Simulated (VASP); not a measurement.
# Si30As (a cell with a defect) in VASP: single point with PBE

Aim: the single point of Si30As (a cell with a defect) with PBE.

All numbers are computed with VASP 6.6.1; they aren't measurements. Logs are shortened: lines on timing, memory, paths and dates and some standing lists are left out, and cuts for length are marked.

## (1) The cell of the first run

The cell holds a defect, 31 atoms: a = 9.474 Å, b = 9.474 Å, c = 9.474 Å, α = 109.47°, β = 109.47°, γ = 109.47°.

## (2) Single point, PBE

Contents of INCAR:

```
SYSTEM = Si30As
PREC = Accurate
ENCUT = 400
EDIFF = 1E-6
ISMEAR = -1
SIGMA = 0.01
LREAL = Auto
LASPH = .TRUE.
NELM = 120
ALGO = Normal
ISIF = 2
LWAVE = .FALSE.
LCHARG = .FALSE.
GGA = PE
NELECT = 126.0
NBANDS = 84
GGA_COMPAT = .FALSE.
```

Contents of KPOINTS:

```
Automatic mesh
0
G
  1 1 1
  0 0 0
```

Contents of POSCAR:

```
Si30As
1.0
   -5.4697269700      5.4697269700      5.4697269700
    5.4697269700     -5.4697269700      5.4697269700
    5.4697269700      5.4697269700     -5.4697269700
Si As
30 1
Direct
   -0.0048702614      0.0001728605      0.2471484422
   -0.0258789883      0.2126138117     -0.0354435424
    0.0111138088      0.5050836203      0.7742669832
   -0.0031781294      0.7458620919      0.5145288815
    0.2627253623      0.0194031623      0.0141113076
    0.2565520195      0.2581318972      0.7307299838
    0.2542944113      0.7704657880      0.2584899590
    0.4843574486     -0.0100875236      0.7435157225
    0.5525561909      0.3248631074      0.5462064224
    0.4374723845      0.4954482216      0.2293107146
    0.5099906294      0.7550954595     -0.0069009843
    0.7421767160     -0.0143657079      0.4981838243
    0.7668280379      0.2623473727      0.2730248709
    0.7489585902      0.4938528952      0.0350022041
    0.7244293951      0.6736053774      0.7258619163
    0.0032845332     -0.0054126102      0.4980923207
   -0.0039359369      0.2408893547      0.2251173608
    0.0003781724      0.4933288288      0.0174781119
    0.0068171593      0.7500831435      0.7686767590
    0.2748215785      0.0564291420      0.2835306056
    0.2316345051      0.2402230508     -0.0363800608
    0.2516556142      0.5139641367      0.7466147803
    0.2398482607      0.7393741995      0.4902064609
    0.5183620710      0.0133978351      0.0122793149
    0.5144323502      0.2589431809      0.7579003527
    0.4911866744      0.7584597957      0.2335392620
    0.7083657962     -0.0645894214      0.7206675985
    0.7654703833      0.2579997151      0.5225050566
    0.7220776323      0.4998137046      0.2893129783
    0.7527913226      0.7337175186      0.0023279955
    0.2952661091      0.4865099327      0.4042111265
```

Potentials or basis: VASP PAW PBE potentials, release 64 (Si, As).

Command:

```
$ cat potpaw_PBE.64/Si/POTCAR potpaw_PBE.64/As/POTCAR > POTCAR
$ mpirun -np 1 vasp_gam > vasp.out
```

OUTCAR:

```text
SYSTEM = Si30As
   PREC = Accurate
   ENCUT = 400
   EDIFF = 1E-6
   ISMEAR = -1
   LREAL = Auto
   LASPH = .TRUE.
   NELM = 120
   ISIF = 2
   GGA = PE
   NELECT = 126.0

 ion  position               nearest neighbor table
   1  0.995  0.000  0.247-  17 2.36  16 2.37  30 2.39  20 2.40
   2  0.974  0.213  0.965-  17 2.32  21 2.37  18 2.44  27 2.50
   3  0.011  0.505  0.774-  28 2.35  19 2.35  22 2.36  18 2.38
   4  0.997  0.746  0.515-  19 2.36  29 2.39  16 2.39  23 2.41
   5  0.263  0.019  0.014-  21 2.38  20 2.42  19 2.44  24 2.45
   6  0.257  0.258  0.731-  21 2.35  25 2.37  16 2.38  22 2.39
[... 13 lines left out ...]
  20  0.275  0.056  0.284-   1 2.40   5 2.42   9 2.56   7 2.57
  21  0.232  0.240  0.964-  10 2.35   6 2.35   2 2.37   5 2.38
  22  0.252  0.514  0.747-   3 2.36  11 2.36   6 2.39
  23  0.240  0.739  0.490-   7 2.35   8 2.36   4 2.41  31 2.55
  24  0.518  0.013  0.012-  11 2.36   8 2.38  13 2.40   5 2.45
  25  0.514  0.259  0.758-   6 2.37  14 2.39   9 2.39   8 2.42
  26  0.491  0.758  0.234-  11 2.33  10 2.35  12 2.36   7 2.37
  27  0.708  0.935  0.721-   8 2.40  12 2.41   2 2.50  15 2.55
  28  0.765  0.258  0.523-   3 2.35   9 2.36  13 2.38  12 2.44
  29  0.722  0.500  0.289-   4 2.39  13 2.39  14 2.49  10 2.55
  30  0.753  0.734  0.002-  11 2.35  14 2.38  15 2.39   1 2.39
  31  0.295  0.487  0.404-  10 2.46  17 2.47  23 2.55

  LATTYP: Found a body centered cubic cell.
 ALAT       =    10.9394539400

  Lattice vectors:

 A1 = (  -5.4697269700,   5.4697269700,   5.4697269700)
 A2 = (   5.4697269700,  -5.4697269700,   5.4697269700)
 A3 = (   5.4697269700,   5.4697269700,  -5.4697269700)

Analysis of symmetry for initial positions (statically):
=====================================================================
 Subroutine PRICEL returns:
 Original cell was already a primitive cell.

 Routine SETGRP: Setting up the symmetry group for a
 body centered cubic supercell.

 Subroutine GETGRP returns: Found  1 space group operations
 (whereof  1 operations were pure point group operations)
 out of a pool of 48 trial point group operations.

The static configuration has the point symmetry C_1 .

Analysis of symmetry for dynamics (positions and initial velocities):
=====================================================================
 Subroutine PRICEL returns:
 Original cell was already a primitive cell.

 Routine SETGRP: Setting up the symmetry group for a
 body centered cubic supercell.

 Subroutine GETGRP returns: Found  1 space group operations
 (whereof  1 operations were pure point group operations)
 out of a pool of 48 trial point group operations.

The dynamic configuration has the point symmetry C_1 .

 Subroutine INISYM returns: Found  1 space group operations
 (whereof  1 operations are pure point group operations),
 and found     1 'primitive' translations

----------------------------------------------------------------------------------------

                                     Primitive cell

  volume of cell :     654.5713

  direct lattice vectors                    reciprocal lattice vectors
    -5.469726970  5.469726970  5.469726970     0.000000000  0.091412241  0.091412241
     5.469726970 -5.469726970  5.469726970     0.091412241  0.000000000  0.091412241
     5.469726970  5.469726970 -5.469726970     0.091412241  0.091412241  0.000000000

  length of vectors
     9.473845016  9.473845016  9.473845016     0.129276431  0.129276431  0.129276431

  position of ions in fractional coordinates (direct lattice)
     0.995129739  0.000172861  0.247148442
     0.974121012  0.212613812  0.964556458
     0.011113809  0.505083620  0.774266983
     0.996821871  0.745862092  0.514528881
     0.262725362  0.019403162  0.014111308
     0.256552019  0.258131897  0.730729984
[... 23 lines left out ...]
     0.752791323  0.733717519  0.002327996
     0.295266109  0.486509933  0.404211127

  ion indices of the primitive-cell ions
   primitive index   ion index
                 1           1
                 2           2
                 3           3
                 4           4
                 5           5
                 6           6
[... 23 lines left out ...]
                30          30
                31          31

----------------------------------------------------------------------------------------

 KPOINTS: Automatic mesh

Automatic generation of k-mesh.
 Grid dimensions read from file:
 generate k-points for:    1    1    1

 Generating k-lattice:

  Cartesian coordinates                     Fractional coordinates (reciprocal lattice)
     0.000000000  0.091412241  0.091412241     1.000000000  0.000000000  0.000000000
     0.091412241  0.000000000  0.091412241     0.000000000  1.000000000  0.000000000
     0.091412241  0.091412241  0.000000000     0.000000000  0.000000000  1.000000000

  Length of vectors
     0.129276431  0.129276431  0.129276431

  Shift w.r.t. Gamma in fractional coordinates (k-lattice)
     0.000000000  0.000000000  0.000000000

 Subroutine IBZKPT returns following result:
 ===========================================

 Found      1 irreducible k-points:

 Following reciprocal coordinates:
            Coordinates               Weight
  0.000000  0.000000  0.000000      1.000000
   k-points           NKPTS =      1   k-points in BZ     NKDIM =      1   number of bands    NBANDS=     84
   number of dos      NEDOS =    301   number of ions     NIONS =     31
   total plane-waves  NPLWV = 262144
   dimension x,y,z NGX =    64 NGY =   64 NGZ =   64
   dimension x,y,z NGXF=   128 NGYF=  128 NGZF=  128
   ions per type =              30   1
   NGX,Y,Z   is equivalent  to a cutoff of  11.23, 11.23, 11.23 a.u.
   NGXF,Y,Z  is equivalent  to a cutoff of  22.46, 22.46, 22.46 a.u.
 SYSTEM =  Si30As
   PREC   = accura    normal or accurate (medium, high low for compatibility)
   ISTART =      0    job   : 0-new  1-cont  2-samecut
   ICHARG =      2    charge: 1-file 2-atom 10-const
   ISPIN  =      1    spin polarized calculation?
   LNONCOLLINEAR =      F non collinear calculations
   LSORBIT =      F    spin-orbit coupling
   LASPH  =      T    aspherical Exc in radial PAW
   ENCUT  =  400.0 eV  29.40 Ry    5.42 a.u.  15.45 15.45 15.45*2*pi/ulx,y,z
   NELM   =    120;   NELMIN=  2; NELMDL= -5     # of ELM steps
   EDIFF  = 0.1E-05   stopping-criterion for ELM
   LREAL  =      T    real-space projection
   EDIFFG = 0.1E-04   stopping-criterion for IOM
   NSW    =      0    number of steps for IOM
   IBRION =     -1    ionic relax: 0-MD 1-quasi-New 2-CG
   NFREE  =      0    steps in history (QN), initial steepest desc. (CG)
   ISIF   =      2    stress and relaxation
   ISYM   =      2    0-nonsym 1-usesym 2-fastsym
   POTIM  = 0.5000    time-step for ionic-motion
   TEBEG  =    0.0;   TEEND  =   0.0 temperature during run
   PSTRESS=    0.0 pullay stress
   NELECT =     126.0000    total number of electrons
   NUPDOWN=      -1.0000    fix difference up-down
   EMIN   =  10.00;   EMAX   =-10.00  energy-range for DOS
   EFERMI =   0.00;   METHOD = LEGACY
   ISMEAR =    -1;   SIGMA  =   0.01  broadening in eV -4-tet -1-fermi 0-gaus
   EFERMI_NEDOS =   21; number of points for ismear=-14 and -15
   IALGO  =     38    algorithm
   IMIX   =      4    mixing-type and parameters
     AMIX     =   0.40;   BMIX     =  1.00
     AMIX_MAG =   1.60;   BMIX_MAG =  1.00
  volume/ion in A,a.u.               =      21.12       142.49
  Fermi-wavevector in a.u.,A,eV,Ry     =   0.945249  1.786261 12.156736  0.893495
  Thomas-Fermi vector in A             =   2.073132
   LORBIT       =      0    0 simple, 1 ext, 2 COOP (PROOUT), +10 PAW based schemes
   GGA     = PE    functional components
   LHFCALC =     F    Hartree Fock is set to
   AEXX    =    0.0000 exact exchange contribution
   IVDW    =     0    specifies the selected vdW correction
   LEPSILON=     F    determine dielectric tensor
   LRPA    =     F    only Hartree local field effects (RPA)
 non-spin polarized calculation
  energy-cutoff  :      400.00
  volume of cell :      654.57
 maximum number of plane-waves:      5997
 NGX is ok and might be reduce to    64
   NGX = 31   NGY = 31   NGZ = 31

 number of electron     125.9999999 magnetization

 Free energy of the ion-electron system (eV)
  ---------------------------------------------------
  ext. energy  EPLUGINS =         0.00000000
  ---------------------------------------------------
  free energy    TOTEN  =      -155.54250987 eV

  energy without entropy =     -155.54250986  energy(sigma->0) =     -155.54250987

 E-fermi :   5.7313     XC(G=0):  -9.3092

 val. band max:        5.5560711591   @ k =   0.0000   0.0000   0.0000
 cond. band min:       5.9066312897   @ k =   0.0000   0.0000   0.0000
 fundamental gap:      0.3505601306
 Fermi energy:         5.7313322199

 k-point     1 :       0.0000    0.0000    0.0000
  band No.  band energies     occupation
      1      -6.6383      2.00000
      2      -5.6616      2.00000
      3      -4.6301      2.00000
      4      -4.5676      2.00000
      5      -4.4985      2.00000
      6      -4.4665      2.00000
[... 67 lines left out ...]
     74       7.6096      0.00000
     75       7.6711      0.00000
 [bands above 75 left out]

------------------------ aborting loop because EDIFF is reached ----------------------------------------

  FORCE on cell =-STRESS in cart. coord.  units (eV):
  Direction    XX          YY          ZZ          XY          YZ          ZX
  --------------------------------------------------------------------------------------
  -------------------------------------------------------------------------------------
  Total       -3.7732433      0.3945966     -8.0572290      5.2440878     -2.0944060     -5.4940673
  in kB       -9.2356711      0.9658441    -19.7214732     12.8358195     -5.1264239    -13.4476879
  external PRESSURE =      -9.3304334 kB  Pullay stress =       0.0000000 kB

 VOLUME and BASIS-vectors are now :
 -----------------------------------------------------------------------------
  energy-cutoff  :      400.00
  volume of cell :      654.57
      direct lattice vectors                 reciprocal lattice vectors
    -5.469726970  5.469726970  5.469726970     0.000000000  0.091412241  0.091412241
     5.469726970 -5.469726970  5.469726970     0.091412241  0.000000000  0.091412241
     5.469726970  5.469726970 -5.469726970     0.091412241  0.091412241  0.000000000

 POSITION                                       TOTAL-FORCE (eV/Angst)
 -----------------------------------------------------------------------------------
     -4.09031      6.79398      4.09220         0.035067     -0.006723      0.018379
      1.11062      9.44110      1.21525         0.014846      0.018826      0.009248
      6.93691      1.53315     -1.41157        -0.037927      0.004271     -0.007361
      1.44165      4.18701      6.71767        -0.044227      0.003642     -0.005503
     -1.25372      1.40809      1.46598        -0.019876      0.007245     -0.021180
      4.00553      3.98825     -1.18171        -0.006368      0.071254     -0.057444
[... 23 lines left out ...]
     -0.09160      0.11706      8.11806        -0.013288      0.031763      0.027763
      3.25698      1.16487      2.06518         0.152960     -0.086387      0.012839
 -----------------------------------------------------------------------------------
    total drift:                               -0.000216     -0.003563     -0.004863

  FREE ENERGIE OF THE ION-ELECTRON SYSTEM (eV)
  ---------------------------------------------------
  free  energy   TOTEN  =      -155.5425098748 eV

  energy  without entropy=     -155.5425098566  energy(sigma->0) =     -155.54250987
```

It took 72 s on 1 thread of Intel Xeon 8481C, shared host; peak memory 0.51 GiB.

Results:

- Free energy: -155.5425 eV
- Largest force: 0.215 eV/Å

Forces on the atoms (eV/Å):
```
Si   0.035 -0.007  0.018
Si   0.015  0.019  0.009
Si  -0.038  0.004 -0.007
Si  -0.044  0.004 -0.006
Si  -0.020  0.007 -0.021
Si  -0.006  0.071 -0.057
Si   0.014 -0.092  0.111
Si  -0.022 -0.005  0.016
Si   0.028  0.040  0.015
Si   0.048 -0.039 -0.015
Si  -0.047  0.026  0.013
Si  -0.012  0.024 -0.015
Si  -0.002 -0.045 -0.063
Si   0.002  0.033 -0.002
Si  -0.031  0.014 -0.006
Si  -0.019  0.030 -0.007
Si   0.045 -0.046 -0.043
Si   0.004  0.004  0.032
Si  -0.045  0.000 -0.010
Si   0.036 -0.021  0.030
Si  -0.002  0.030 -0.022
Si  -0.033  0.113 -0.103
Si  -0.025 -0.136  0.165
Si  -0.041 -0.005 -0.024
Si   0.013  0.028 -0.009
Si  -0.002 -0.027  0.033
Si   0.002  0.025 -0.012
Si  -0.016  0.005 -0.012
Si   0.023  0.001 -0.047
Si  -0.013  0.032  0.028
As   0.153 -0.086  0.013
```

Levels at points of the mesh, in eV from the Fermi level:
| k point | band 59 | band 60 | band 61 | band 62 | band 63 | band 64 | band 65 | band 66 | band 67 | band 68 |
| --- | --- | --- | --- | --- | --- | --- | --- | --- | --- | --- |
| (0.00, 0.00, 0.00) | -1.30 | -1.05 | -0.96 | -0.46 | -0.18 | 0.18 | 0.23 | 0.40 | 0.53 | 0.66 |

Caveat: the k points lie up to 0.81 Å⁻¹ apart, too coarse for converged energies, forces and pressures; the cell carries a net charge on a neutralising background, which shifts energy and pressure; the cell is charged against a uniform background, so pressure and absolute levels hang on convention.
